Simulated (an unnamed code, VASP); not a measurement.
C: VASP beside the unnamed code

```
C
1.0
     2.48962    0.00000    0.00000
    -1.24481    2.15608    0.00000
     0.00000    0.00000    8.21427
C
8
Direct
  0.00000 0.00000 0.09148
  0.00000 0.00000 0.59148
  0.00000 0.00000 0.40852
  0.00000 0.00000 0.90852
  0.33333 0.66667 0.15668
  0.66667 0.33333 0.65668
  0.33333 0.66667 0.34332
  0.66667 0.33333 0.84332
```

Change from the starting cell: mode 21 frozen in at -0.012 Å, strain +e along z and -e/2 along x and y +0.0000.

Alike in both runs: task single point; functional LDA; k mesh 12 × 12 × 4; occupations gaussian, width 0.05 eV; no spin polarisation.

|  | VASP | unnamed code |
| --- | --- | --- |
| version | VASP 6.6.1 | unnamed code |
| potentials or method | VASP PAW LDA potentials, release 64 (C), cutoff 520 eV | scalar-relativistic, plane waves, PAW |
| valence electrons in the cell | 32 | 32 |

|  | VASP | unnamed code | unnamed code less VASP |
| --- | --- | --- | --- |
| gap on the k mesh at the Fermi level (eV) | 4.40 | 4.41 | +0.012 |
| least direct gap on the mesh (eV) | 4.98 | 4.98 | +0.001 |
| pressure (GPa) | 1.7 | 0.0 | -1.72 |
| traceless stress, the component that is largest in VASP (GPa) | 1.31 | 1.20 | -0.105 |
| rms of the force components (eV/Å) | 0.492 | 0.490 | -0.0012 |

LDA's correlation is that of Perdew and Zunger in VASP and of Perdew and Wang (1992) in the unnamed code. Atom by atom the forces differ by 0.002 eV/Å (rms over components).

Cost of the runs:

|  | VASP | unnamed code |
| --- | --- | --- |
| wall time | not given | 4.5 s |
| run on | 1 core | 2 threads |
| processor | Intel Xeon Platinum 8259CL (Skylake/Cascade Lake) | Arm Neoverse N1 |
| launch command | `mpirun -np 1 vasp_std > vasp.out` | `dft run input.yaml --threads 2 --pin off --max-ram 4096MiB --backend cpu --events-out ev --progress --plain --runs-dir out` |

Each time is that of a single run on a host shared with other jobs, which can slow it. A time includes anything else that the run computed. The unnamed code was a development build. These times show the scale of the cost.
